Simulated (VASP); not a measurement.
PbO, 4 atoms in the cell. The typed cell holds 4 atoms: a = 4.012 Å, b = 3.796 Å, c = 4.975 Å, α = 86.87°, β = 87.26°, γ = 87.68°.  This cell differs from its parent crystal: atoms moved at random and the cell strained at random.

```yaml
Program: VASP 6.6.1
Task: single point
Functional: PBE
Potentials_or_basis: VASP PAW PBE potentials, release 64 (Pb_d, O)
Cutoff: 520 eV
k_mesh: 8 × 8 × 6
Occupations: gaussian, width 0.02 eV
Spin: no spin polarisation
Dipole_correction: no
Further_INCAR_settings: ALGO = Normal; EDIFF = 1e-06; NBANDS = 28
```

Potentials or basis: VASP PAW PBE potentials, release 64 (Pb_d, O).

The run is started by

```sh
$ cat potpaw_PBE.64/Pb_d/POTCAR potpaw_PBE.64/O/POTCAR > POTCAR
$ mpirun -np 1 vasp_std > vasp.out
```

Hardware: 1 thread of Intel(R) Xeon(R) Platinum 8559C (Emerald Rapids), with other jobs on the host.

Task: How long does it take, and how much memory?

Result: It took 4 min on 1 thread of Intel(R) Xeon(R) Platinum 8559C (Emerald Rapids), on a shared host, peak memory 0.42 GiB. Counts: scf iterations 15, k points 196.
